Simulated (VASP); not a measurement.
# Na (P6_3/mmc) in VASP: single point with PBEsol

Aim: the single point of Na with PBEsol.

Everything below comes from runs of VASP 6.6.1. Logs are shortened: lines on timing, memory, paths and dates and some standing lists are left out, and cuts for length are marked.

## 1. The cell of the first run

It takes space group P6_3/mmc (No. 194, hexagonal). The conventional cell has a = 3.700 Å, b = 3.700 Å, c = 12.537 Å, α = 90.00°, β = 90.00°, γ = 120.00°. Within 4.9 Å of Na (site symmetry -3m) lie 12 Na at 3.70 to 3.79 Å. Within 4.9 Å of Na (site symmetry -6m2) lie 12 Na at 3.70 to 3.79 Å.

This isn't the form of Na at room conditions, which is bcc.

## 2. Single point, PBEsol

INCAR reads:

```
ALGO = Normal
EDIFF = 1E-6
ENCUT = 500
GGA = PS
GGA_COMPAT = F
ISIF = 2
ISMEAR = -1
LASPH = T
LCHARG = F
LREAL = F
LWAVE = F
NBANDS = 22
NELM = 120
PREC = Accurate
SIGMA = 0.1
```

KPOINTS reads:

```
k-points
0
Gamma
  8 8 2
```

POSCAR reads:

```
Na
1.0
    3.7003830000      0.0000000000      0.0000000000
   -1.8501920000      3.2046260000      0.0000000000
    0.0000000000      0.0000000000     12.5373220000
Na
4
Direct
    0.0000000000      0.0000000000      0.0000000000
    0.3333333333      0.6666666667      0.2500000000
    0.0000000000      0.0000000000      0.5000000000
    0.6666666667      0.3333333333      0.7500000000
```

Potentials or basis: VASP PAW PBE potentials, release 64 (Na_pv).

Command:

```sh
> cat potpaw_PBE.64/Na_pv/POTCAR > POTCAR
> mpirun -np 1 vasp_std > vasp.out
```

OUTCAR:

```text
EDIFF = 1E-6
   ENCUT = 500
   GGA = PS
   ISIF = 2
   ISMEAR = -1
   LASPH = T
   LREAL = F
   NELM = 120
   PREC = Accurate

 ion  position               nearest neighbor table
   1  0.000  0.000  0.000-
   2  0.333  0.667  0.250-
   3  0.000  0.000  0.500-
   4  0.667  0.333  0.750-

  LATTYP: Found a hexagonal cell.
 ALAT       =     3.7003830000
 C/A-ratio  =     3.3881146897

  Lattice vectors:

 A1 = (   3.7003830000,   0.0000000000,   0.0000000000)
 A2 = (  -1.8501920000,   3.2046260000,   0.0000000000)
 A3 = (   0.0000000000,   0.0000000000,  12.5373220000)

Analysis of symmetry for initial positions (statically):
=====================================================================
 Subroutine PRICEL returns:
 Original cell was already a primitive cell.

 Routine SETGRP: Setting up the symmetry group for a
 hexagonal supercell.

 Subroutine GETGRP returns: Found 24 space group operations
 (whereof 12 operations were pure point group operations)
 out of a pool of 24 trial point group operations.

The static configuration has the point symmetry D_3d.
 The point group associated with its full space group is D_6h.

Analysis of symmetry for dynamics (positions and initial velocities):
=====================================================================
 Subroutine PRICEL returns:
 Original cell was already a primitive cell.

 Routine SETGRP: Setting up the symmetry group for a
 hexagonal supercell.

 Subroutine GETGRP returns: Found 24 space group operations
 (whereof 12 operations were pure point group operations)
 out of a pool of 24 trial point group operations.

The dynamic configuration has the point symmetry D_3d.
 The point group associated with its full space group is D_6h.

 Subroutine INISYM returns: Found 24 space group operations
 (whereof 12 operations are pure point group operations),
 and found     1 'primitive' translations

----------------------------------------------------------------------------------------

                                     Primitive cell

  volume of cell :     148.6719

[... 80 lines left out ...]
   ICHARG =      2    charge: 1-file 2-atom 10-const
   ISPIN  =      1    spin polarized calculation?
   LNONCOLLINEAR =      F non collinear calculations
   LSORBIT =      F    spin-orbit coupling
   LASPH  =      T    aspherical Exc in radial PAW
   ENCUT  =  500.0 eV  36.75 Ry    6.06 a.u.   6.75  6.75 22.86*2*pi/ulx,y,z
   NELM   =    120;   NELMIN=  2; NELMDL= -5     # of ELM steps
   EDIFF  = 0.1E-05   stopping-criterion for ELM
   LREAL  =      F    real-space projection
   EDIFFG = 0.1E-04   stopping-criterion for IOM
   NSW    =      0    number of steps for IOM
   IBRION =     -1    ionic relax: 0-MD 1-quasi-New 2-CG
   NFREE  =      0    steps in history (QN), initial steepest desc. (CG)
   ISIF   =      2    stress and relaxation
   ISYM   =      2    0-nonsym 1-usesym 2-fastsym
   POTIM  = 0.5000    time-step for ionic-motion
   TEBEG  =    0.0;   TEEND  =   0.0 temperature during run
   PSTRESS=    0.0 pullay stress
   NELECT =      28.0000    total number of electrons
   NUPDOWN=      -1.0000    fix difference up-down
   EMIN   =  10.00;   EMAX   =-10.00  energy-range for DOS
   EFERMI =   0.00;   METHOD = LEGACY
   ISMEAR =    -1;   SIGMA  =   0.10  broadening in eV -4-tet -1-fermi 0-gaus
   EFERMI_NEDOS =   21; number of points for ismear=-14 and -15
   IALGO  =     38    algorithm
   IMIX   =      4    mixing-type and parameters
     AMIX     =   0.40;   BMIX     =  1.00
     AMIX_MAG =   1.60;   BMIX_MAG =  1.00
  volume/ion in A,a.u.               =      37.17       250.82
  Fermi-wavevector in a.u.,A,eV,Ry     =   0.938393  1.773305 11.981027  0.880581
  Thomas-Fermi vector in A             =   2.065600
   LORBIT       =      0    0 simple, 1 ext, 2 COOP (PROOUT), +10 PAW based schemes
   GGA     = PS    functional components
   LHFCALC =     F    Hartree Fock is set to
   AEXX    =    0.0000 exact exchange contribution
   IVDW    =     0    specifies the selected vdW correction
   LEPSILON=     F    determine dielectric tensor
   LRPA    =     F    only Hartree local field effects (RPA)
 non-spin polarized calculation
  energy-cutoff  :      500.00
  volume of cell :      148.67
 maximum number of plane-waves:      3798
 NGX is ok and might be reduce to    28

 number of electron      28.0000034 magnetization

 Free energy of the ion-electron system (eV)
  ---------------------------------------------------
  ext. energy  EPLUGINS =         0.00000000
  ---------------------------------------------------
  free energy    TOTEN  =        -5.63187763 eV

  energy without entropy =       -5.56727385  energy(sigma->0) =       -5.59957574

 E-fermi :   0.2225     XC(G=0):  -6.4938

 val. band max:        0.1056052572   @ k =   0.2500   0.0000   0.5000
 cond. band min:       0.2446007198   @ k =   0.3750   0.1250   0.5000
 fundamental gap:      0.1389954626
 Fermi energy:         0.2225383479

 k-point     1 :       0.0000    0.0000    0.0000
  band No.  band energies     occupation
      1     -24.5178      2.00000
      2     -24.5022      2.00000
      3     -24.5019      2.00000
      4     -24.4908      2.00000
      5     -24.4908      2.00000
      6     -24.4889      2.00000
[... 489 lines left out ...]
     21       3.9628      0.00000
     22       3.9628      0.00000

------------------------ aborting loop because EDIFF is reached ----------------------------------------

  FORCE on cell =-STRESS in cart. coord.  units (eV):
  Direction    XX          YY          ZZ          XY          YZ          ZX
  --------------------------------------------------------------------------------------
  -------------------------------------------------------------------------------------
  Total        0.0073137      0.0073137     -0.4642918     -0.0000000      0.0000000      0.0000000
  in kB        0.0788169      0.0788169     -5.0034867     -0.0000000      0.0000000      0.0000000
  external PRESSURE =      -1.6152843 kB  Pullay stress =       0.0000000 kB

 VOLUME and BASIS-vectors are now :
 -----------------------------------------------------------------------------
  energy-cutoff  :      500.00
  volume of cell :      148.67
      direct lattice vectors                 reciprocal lattice vectors
     3.700383000  0.000000000  0.000000000     0.270242297  0.156024489  0.000000000
    -1.850192000  3.204626000  0.000000000     0.000000000  0.312048894  0.000000000
     0.000000000  0.000000000 12.537322000     0.000000000  0.000000000  0.079761850

 POSITION                                       TOTAL-FORCE (eV/Angst)
 -----------------------------------------------------------------------------------
      0.00000      0.00000      0.00000         0.000000     -0.000000      0.000000
     -0.00000      2.13642      3.13433         0.000000      0.000000     -0.000000
      0.00000      0.00000      6.26866        -0.000000     -0.000000      0.000000
      1.85019      1.06821      9.40299        -0.000000     -0.000000      0.000000
 -----------------------------------------------------------------------------------
    total drift:                                0.000000     -0.000000      0.000000

  FREE ENERGIE OF THE ION-ELECTRON SYSTEM (eV)
  ---------------------------------------------------
  free  energy   TOTEN  =        -5.6318776303 eV

  energy  without entropy=       -5.5672738471  energy(sigma->0) =       -5.59957574
```

OSZICAR:

```text
N       E                     dE             d eps       ncg     rms          rms(c)
DAV:   1     0.227692670489E+03    0.22769E+03   -0.14499E+04   952   0.118E+03
DAV:   2     0.649957087408E+01   -0.22119E+03   -0.21642E+03   916   0.345E+02
DAV:   3    -0.542543829342E+01   -0.11925E+02   -0.11828E+02  1078   0.103E+02
DAV:   4    -0.563559556455E+01   -0.21016E+00   -0.20983E+00   976   0.138E+01
DAV:   5    -0.564059990922E+01   -0.50043E-02   -0.50043E-02  1042   0.231E+00    0.465E-01
DAV:   6    -0.563409051104E+01    0.65094E-02   -0.10499E-02  1062   0.136E+00    0.283E-01
DAV:   7    -0.563204038455E+01    0.20501E-02   -0.82628E-03  1036   0.105E+00    0.971E-02
DAV:   8    -0.563187668922E+01    0.16370E-03   -0.71828E-04  1048   0.425E-01    0.630E-03
DAV:   9    -0.563187766356E+01   -0.97435E-06   -0.13464E-05  1006   0.440E-02    0.259E-03
DAV:  10    -0.563187763025E+01    0.33310E-07   -0.67410E-07   626   0.126E-02
   1 F= -.56318776E+01 E0= -.55995757E+01  d E =-.646038E-01
```

stdout:

```text
POSCAR found type information on POSCAR Na
 POSCAR found :  1 types and       4 ions
 scaLAPACK will be used
 -----------------------------------------------------------------------------
|                                                                             |
|                                                                             |
|     You enforced a specific xc type in the INCAR file but a different       |
|     I HOPE YOU KNOW WHAT YOU ARE DOING!                                     |
|                                                                             |
 -----------------------------------------------------------------------------

 LDA part: xc-table for (Slater+PW92), standard interpolation
 POSCAR, INCAR and KPOINTS ok, starting setup
 FFT: planning ... GRIDC
 FFT: planning ... GRID_SOFT
 FFT: planning ... GRID
 WAVECAR not read
 entering main loop
```

It took 33 s on 1 thread of Intel Xeon 8481C, shared host; peak memory 0.26 GiB.

What came out:

```yaml
Free_energy: -5.6319 eV
Pressure: -0.2 GPa
Band_gap_on_the_k_mesh: zero (bands 14 and 15 overlap by 3.45 eV)
```

Stress tensor (GPa, compression positive):
```
 0.01  0.00  0.00
 0.00  0.01  0.00
 0.00  0.00 -0.50
```

Levels at points of the mesh, in eV from the Fermi level:
```csv
k point,band 12,band 13,band 14,band 15,band 16,band 17
"(0.00, 0.00, 0.00)",-24.71,-3.20,-2.22,-2.22,0.46,0.82
"(0.50, 0.00, 0.00)",-24.71,0.41,0.48,1.16,1.25,1.57
"(0.00, 0.00, 0.50)",-24.71,-2.95,-2.95,-1.02,-1.02,2.72
"(0.50, 0.00, 0.50)",-24.72,0.59,0.59,0.77,0.77,2.45
```

Caveat: the PAW data sets were made with another functional, which shifts forces and pressure a little.

The gap in the log of VASP goes by the Fermi energy; the results here count the filled bands.